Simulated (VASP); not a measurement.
# Sc (I4/mmm) in VASP: single point with PBE

Aim: the single point of Sc with PBE.

Everything below comes from runs of VASP 6.6.1. Logs are shortened: lines on timing, memory, paths and dates and some standing lists are left out, and cuts for length are marked.

## Step 1: The cell of the first run

Symmetry: I4/mmm, No. 139, tetragonal system. The conventional cell has a = 3.758 Å, b = 3.758 Å, c = 4.761 Å, α = 90.00°, β = 90.00°, γ = 90.00°. Within 4.8 Å of Sc (site symmetry 4/mmm) lie 14 Sc at 3.57 to 4.76 Å.

## Step 2: Single point, PBE

File INCAR:

```
SYSTEM = Sc
PREC = Accurate
ENCUT = 500
EDIFF = 1E-6
ISMEAR = -1
SIGMA = 0.05
LREAL = .FALSE.
LASPH = .TRUE.
NELM = 120
ALGO = Normal
ISIF = 2
LWAVE = .FALSE.
LCHARG = .FALSE.
GGA = PE
NBANDS = 12
GGA_COMPAT = .FALSE.
```

File KPOINTS:

```
regular mesh
0
G
  9 9 9
  0 0 0
```

File POSCAR:

```
Sc
1.0
   -1.8790000000      1.8790000000      2.3805000000
    1.8790000000     -1.8790000000      2.3805000000
    1.8790000000      1.8790000000     -2.3805000000
Sc
1
Direct
    0.0000000000      0.0000000000      0.0000000000
```

Potentials or basis: VASP PAW PBE potentials, release 64 (Sc_sv).

On the command line:

```console
$ cat potpaw_PBE.64/Sc_sv/POTCAR > POTCAR
$ mpirun -np 1 vasp_std > vasp.out
```

OUTCAR:

```text
SYSTEM = Sc
   PREC = Accurate
   ENCUT = 500
   EDIFF = 1E-6
   ISMEAR = -1
   LREAL = .FALSE.
   LASPH = .TRUE.
   NELM = 120
   ISIF = 2
   GGA = PE

 ion  position               nearest neighbor table
   1  0.000  0.000  0.000-

  LATTYP: Found a body centered tetragonal cell.
 ALAT       =     3.7580000000
 C/A-ratio  =     1.2668972858

  Lattice vectors:

 A1 = (  -1.8790000000,   1.8790000000,   2.3805000000)
 A2 = (   1.8790000000,  -1.8790000000,   2.3805000000)
 A3 = (   1.8790000000,   1.8790000000,  -2.3805000000)

Analysis of symmetry for initial positions (statically):
=====================================================================
 Subroutine PRICEL returns:
 Original cell was already a primitive cell.

 Routine SETGRP: Setting up the symmetry group for a
 body centered tetragonal supercell.

 Subroutine GETGRP returns: Found 16 space group operations
 (whereof 16 operations were pure point group operations)
 out of a pool of 16 trial point group operations.

The static configuration has the point symmetry D_4h.

Analysis of symmetry for dynamics (positions and initial velocities):
=====================================================================
 Subroutine PRICEL returns:
 Original cell was already a primitive cell.

 Routine SETGRP: Setting up the symmetry group for a
 body centered tetragonal supercell.

 Subroutine GETGRP returns: Found 16 space group operations
 (whereof 16 operations were pure point group operations)
 out of a pool of 16 trial point group operations.

The dynamic configuration has the point symmetry D_4h.

 Subroutine INISYM returns: Found 16 space group operations
 (whereof 16 operations are pure point group operations),
 and found     1 'primitive' translations

----------------------------------------------------------------------------------------

                                     Primitive cell

  volume of cell :      33.6188

  direct lattice vectors                    reciprocal lattice vectors
    -1.879000000  1.879000000  2.380500000     0.000000000  0.266098989  0.210039908
     1.879000000 -1.879000000  2.380500000     0.266098989  0.000000000  0.210039908
     1.879000000  1.879000000 -2.380500000     0.266098989  0.266098989  0.000000000

  length of vectors
     3.567640992  3.567640992  3.567640992     0.339006541  0.339006541  0.376320799

  position of ions in fractional coordinates (direct lattice)
     0.000000000  0.000000000  0.000000000

  ion indices of the primitive-cell ions
   primitive index   ion index
                 1           1

----------------------------------------------------------------------------------------

 KPOINTS: regular mesh

Automatic generation of k-mesh.
 Grid dimensions read from file:
 generate k-points for:    9    9    9

 Generating k-lattice:

  Cartesian coordinates                     Fractional coordinates (reciprocal lattice)
     0.000000000  0.029566554  0.023337768     0.111111111  0.000000000 -0.000000000
     0.029566554  0.000000000  0.023337768     0.000000000  0.111111111 -0.000000000
     0.029566554  0.029566554  0.000000000     0.000000000  0.000000000  0.111111111

  Length of vectors
     0.037667393  0.037667393  0.041813422

  Shift w.r.t. Gamma in fractional coordinates (k-lattice)
     0.000000000  0.000000000  0.000000000

 Subroutine IBZKPT returns following result:
 ===========================================

 Found     75 irreducible k-points:

 Following reciprocal coordinates:
            Coordinates               Weight
  0.000000  0.000000  0.000000      1.000000
  0.111111  0.000000  0.000000      8.000000
  0.222222  0.000000  0.000000      8.000000
  0.333333  0.000000 -0.000000      8.000000
  0.444444  0.000000  0.000000      8.000000
  0.111111  0.111111  0.000000      8.000000
[... 16 lines left out ...]
 -0.333333  0.333333  0.000000      4.000000
  0.444444  0.444444  0.000000      8.000000
 [... further k-points ...]
   k-points           NKPTS =     75   k-points in BZ     NKDIM =     75   number of bands    NBANDS=     12
   number of dos      NEDOS =    301   number of ions     NIONS =      1
   total plane-waves  NPLWV =  21952
   dimension x,y,z NGX =    28 NGY =   28 NGZ =   28
   dimension x,y,z NGXF=    56 NGYF=   56 NGZF=   56
   ions per type =               1
   NGX,Y,Z   is equivalent  to a cutoff of  13.05, 13.05, 13.05 a.u.
   NGXF,Y,Z  is equivalent  to a cutoff of  26.10, 26.10, 26.10 a.u.
 SYSTEM =  Sc
   PREC   = accura    normal or accurate (medium, high low for compatibility)
   ISTART =      0    job   : 0-new  1-cont  2-samecut
   ICHARG =      2    charge: 1-file 2-atom 10-const
   ISPIN  =      1    spin polarized calculation?
   LNONCOLLINEAR =      F non collinear calculations
   LSORBIT =      F    spin-orbit coupling
   LASPH  =      T    aspherical Exc in radial PAW
   ENCUT  =  500.0 eV  36.75 Ry    6.06 a.u.   6.50  6.50  6.50*2*pi/ulx,y,z
   NELM   =    120;   NELMIN=  2; NELMDL= -5     # of ELM steps
   EDIFF  = 0.1E-05   stopping-criterion for ELM
   LREAL  =      F    real-space projection
   EDIFFG = 0.1E-04   stopping-criterion for IOM
   NSW    =      0    number of steps for IOM
   IBRION =     -1    ionic relax: 0-MD 1-quasi-New 2-CG
   NFREE  =      0    steps in history (QN), initial steepest desc. (CG)
   ISIF   =      2    stress and relaxation
   ISYM   =      2    0-nonsym 1-usesym 2-fastsym
   POTIM  = 0.5000    time-step for ionic-motion
   TEBEG  =    0.0;   TEEND  =   0.0 temperature during run
   PSTRESS=    0.0 pullay stress
   NELECT =      11.0000    total number of electrons
   NUPDOWN=      -1.0000    fix difference up-down
   EMIN   =  10.00;   EMAX   =-10.00  energy-range for DOS
   EFERMI =   0.00;   METHOD = LEGACY
   ISMEAR =    -1;   SIGMA  =   0.05  broadening in eV -4-tet -1-fermi 0-gaus
   EFERMI_NEDOS =   21; number of points for ismear=-14 and -15
   IALGO  =     38    algorithm
   IMIX   =      4    mixing-type and parameters
     AMIX     =   0.40;   BMIX     =  1.00
     AMIX_MAG =   1.60;   BMIX_MAG =  1.00
  volume/ion in A,a.u.               =      33.62       226.87
  Fermi-wavevector in a.u.,A,eV,Ry     =   1.128094  2.131788 17.314709  1.272595
  Thomas-Fermi vector in A             =   2.264782
   LORBIT       =      0    0 simple, 1 ext, 2 COOP (PROOUT), +10 PAW based schemes
   GGA     = PE    functional components
   LHFCALC =     F    Hartree Fock is set to
   AEXX    =    0.0000 exact exchange contribution
   IVDW    =     0    specifies the selected vdW correction
   LEPSILON=     F    determine dielectric tensor
   LRPA    =     F    only Hartree local field effects (RPA)
 non-spin polarized calculation
  energy-cutoff  :      500.00
  volume of cell :       33.62
 maximum number of plane-waves:       869
 NGX is ok and might be reduce to    28

 number of electron      10.9999998 magnetization

 Free energy of the ion-electron system (eV)
  ---------------------------------------------------
  ext. energy  EPLUGINS =         0.00000000
  ---------------------------------------------------
  free energy    TOTEN  =        -5.86724118 eV

  energy without entropy =       -5.84354028  energy(sigma->0) =       -5.85539073

 E-fermi :   2.1090     XC(G=0):  -8.7113

 val. band max:        2.1063580292   @ k =  -0.4444  -0.4444   0.1111
 cond. band min:       2.1257589656   @ k =  -0.4444   0.2222  -0.0000
 fundamental gap:      0.0194009364
 Fermi energy:         2.1090184959

 k-point     1 :       0.0000    0.0000    0.0000
  band No.  band energies     occupation
      1     -48.1727      2.00000
      2     -26.6870      2.00000
      3     -26.6834      2.00000
      4     -26.6834      2.00000
      5      -2.4043      2.00000
      6       3.1164      0.00000
      7       3.1164      0.00000
      8       3.5500      0.00000
      9       3.8462      0.00000
     10       4.3087      0.00000
     11      13.1618      0.00000
     12      14.9657      0.00000

 k-point     2 :       0.1111    0.0000    0.0000
  band No.  band energies     occupation
      1     -48.1710      2.00000
      2     -26.7004      2.00000
      3     -26.6867      2.00000
      4     -26.6861      2.00000
      5      -2.1646      2.00000
      6       3.0502      0.00000
      7       3.1758      0.00000
      8       3.5449      0.00000
      9       3.8389      0.00000
     10       4.2522      0.00000
     11      12.8068      0.00000
     12      13.7967      0.00000

 k-point     3 :       0.2222    0.0000    0.0000
  band No.  band energies     occupation
      1     -48.1667      2.00000
      2     -26.7386      2.00000
      3     -26.6952      2.00000
      4     -26.6886      2.00000
      5      -1.4790      2.00000
      6       2.7726      0.00000
      7       3.1844      0.00000
      8       3.5986      0.00000
      9       3.9990      0.00000
     10       4.2004      0.00000
     11      10.5286      0.00000
     12      13.3494      0.00000
[... 286 lines left out ...]
 k-point    23 :      -0.3333    0.3333    0.0000
  band No.  band energies     occupation
      1     -48.1598      2.00000
      2     -26.7742      2.00000
      3     -26.7266      2.00000
      4     -26.7025      2.00000
      5      -0.0789      2.00000
      6       2.1442      0.66165
      7       2.8527      0.00000
      8       4.2673      0.00000
      9       4.3101      0.00000
     10       4.5141      0.00000
     11       9.8862      0.00000
     12      10.7292      0.00000

 k-point    24 :       0.4444    0.4444    0.0000
  band No.  band energies     occupation
      1     -48.1553      2.00000
      2     -26.7991      2.00000
      3     -26.7428      2.00000
      4     -26.7120      2.00000
      5       1.1290      2.00000
      6       1.9064      1.96580
      7       2.7318      0.00001
      8       4.5019      0.00000
      9       4.7071      0.00000
     10       5.1872      0.00000
     11       7.3874      0.00000
     12       8.7680      0.00000

 [... further k-points ...]
[... 5 lines left out ...]
  --------------------------------------------------------------------------------------
  -------------------------------------------------------------------------------------
  Total       -2.1073897     -2.1073897     -1.7761157      0.0000000     -0.0000000      0.0000000
  in kB     -100.4323682   -100.4323682    -84.6447651      0.0000000     -0.0000000      0.0000000
  external PRESSURE =     -95.1698338 kB  Pullay stress =       0.0000000 kB

 VOLUME and BASIS-vectors are now :
 -----------------------------------------------------------------------------
  energy-cutoff  :      500.00
  volume of cell :       33.62
      direct lattice vectors                 reciprocal lattice vectors
    -1.879000000  1.879000000  2.380500000     0.000000000  0.266098989  0.210039908
     1.879000000 -1.879000000  2.380500000     0.266098989  0.000000000  0.210039908
     1.879000000  1.879000000 -2.380500000     0.266098989  0.266098989  0.000000000

 POSITION                                       TOTAL-FORCE (eV/Angst)
 -----------------------------------------------------------------------------------
      0.00000      0.00000      0.00000        -0.000000     -0.000000      0.000000
 -----------------------------------------------------------------------------------
    total drift:                               -0.000000     -0.000000     -0.000000

  FREE ENERGIE OF THE ION-ELECTRON SYSTEM (eV)
  ---------------------------------------------------
  free  energy   TOTEN  =        -5.8672411753 eV

  energy  without entropy=       -5.8435402836  energy(sigma->0) =       -5.85539073
```

Wall time 33 s (1 thread of Intel Xeon Platinum 8259CL at 2.50GHz (Skylake/Cascade Lake), shared host); peak memory 0.16 GiB.

What came out:

```
Free energy            : -5.8672 eV
Pressure               : -9.5 GPa
Band gap on the k mesh : zero (an odd number of electrons rules out a gap without spin polarisation)
```

Caveat: the cell stands under tension.
